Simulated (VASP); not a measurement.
Co: single point with PBEsol

Co:

```xyz
2
Lattice="2.4550 0.0000 0.0000 -1.2275 2.1261 0.0000 0.0000 0.0000 3.9707" Properties=species:S:1:pos:R:3 pbc="T T T"
Co    1.2275    0.7087    0.9928
Co    0.0000    1.4174    2.9779
```

```yaml
Program: VASP 6.6.1
Task: single point
Functional: PBEsol
Potentials_or_basis: VASP PAW PBE potentials, release 64 (Co)
Cutoff: 520 eV
k_mesh: 14 × 14 × 8
Occupations: fermi-dirac, width 0.1 eV
Spin: collinear spin, antiferromagnetic start
Starting_moments: "[2.5, -2.5] μB"
Dipole_correction: no
Further_INCAR_settings: ALGO = Normal; EDIFF = 1e-06; NBANDS = 20
```

| Quantity | Value |
| --- | --- |
| Pressure | -11.6 GPa |
| Band gap on the k mesh | zero (filled and empty bands overlap) |
| Net moment | 0.00 μB per cell |
| Valence electrons inside the program's atomic spheres | Co 8.36 |

Forces in eV/Å, atoms in the order of the input:
```
Co   0.000  0.000 -0.002
Co   0.000  0.000  0.002
```

Stress tensor (GPa, compression positive):
```
-11.13   0.00   0.00
  0.00 -11.13   0.00
  0.00   0.00 -12.55
```

Levels at points of the mesh, in eV from the Fermi level:
Spin up:
| k point | band 7 | band 8 | band 9 | band 10 | band 11 | band 12 |
| --- | --- | --- | --- | --- | --- | --- |
| (0.00, 0.00, 0.00) | -1.52 | -1.12 | -1.12 | -0.12 | 0.12 | 0.12 |
| (0.50, 0.00, 0.00) | -1.49 | 0.27 | 0.38 | 0.44 | 1.98 | 4.00 |
| (0.00, 0.00, 0.50) | -1.95 | -1.95 | -0.23 | -0.23 | -0.23 | -0.23 |
| (0.50, 0.00, 0.50) | -0.35 | -0.35 | 0.37 | 0.37 | 1.91 | 1.91 |
Spin down:
```tsv
k point	band 5	band 6	band 7	band 8	band 9	band 10	band 11	band 12	band 13	band 14
(0.00, 0.00, 0.00)	-1.88	-1.52	-1.52	-1.12	-1.12	-0.12	0.12	0.12	7.22	22.28
(0.50, 0.00, 0.00)	-2.06	-1.87	-1.49	0.27	0.38	0.44	1.98	4.00	10.25	10.94
(0.00, 0.00, 0.50)	-1.95	-1.95	-1.95	-1.95	-0.23	-0.23	-0.23	-0.23	15.74	15.74
(0.50, 0.00, 0.50)	-0.99	-0.99	-0.35	-0.35	0.37	0.37	1.91	1.91	8.10	8.10
```

Run time: 2.7 min on 1 thread of Intel(R) Xeon(R) Platinum 8375C CPU @ 2.90GHz (Ice Lake), on a shared host, peak memory 0.21 GiB.

Caveat: the cell stands under tension; the moments typed at the start vanished in this run; the PAW data sets were made with another functional, which shifts forces and pressure a little.
